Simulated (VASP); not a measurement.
# Ni: single point with PBE

Ni:

```
CELL_PARAMETERS angstrom
2.44802 0.00000 0.00000
-1.22401 2.12005 0.00000
0.00000 0.00000 4.07281
ATOMIC_POSITIONS crystal
Ni 0.66667 0.33333 0.75000
Ni 0.33333 0.66667 0.25000
```

This isn't the form of Ni at room conditions, which is fcc.

- Program: VASP 6.6.1
- Task: single point
- Functional: PBE
- Potentials or basis: VASP PAW PBE potentials, release 64 (Ni)
- Cutoff: 520 eV
- k mesh: 12 × 12 × 7
- Occupations: fermi-dirac, width 0.05 eV
- Spin: no spin polarisation
- Dipole correction: no
- Further INCAR settings: ALGO = Normal; EDIFF = 1e-07; NBANDS = 17

- Pressure: 5.9 GPa
- Band gap on the k mesh: zero (bands 10 and 11 overlap by 0.49 eV)

Stress tensor (GPa, compression positive):
```
6.50 0.00 0.00
0.00 6.50 0.00
0.00 0.00 4.77
```

Levels at points of the mesh, in eV from the Fermi level:
```csv
k point,band 6,band 7,band 8,band 9,band 10,band 11,band 12,band 13,band 14,band 15
"(0.00, 0.00, 0.00)",-1.60,-1.60,-1.09,-1.09,-0.38,-0.14,-0.14,6.01,23.19,25.45
"(0.50, 0.00, 0.00)",-1.88,-1.58,0.01,0.03,0.13,1.66,3.57,9.68,10.24,12.82
```

It took 38 s on 1 thread of Intel Xeon 8259CL (shared host), peak memory 0.14 GiB.

Caveat: the cell stands under pressure; the run has no spin polarisation. Spin polarisation is off, so any magnetic state and its effect on volume and gap are missing.
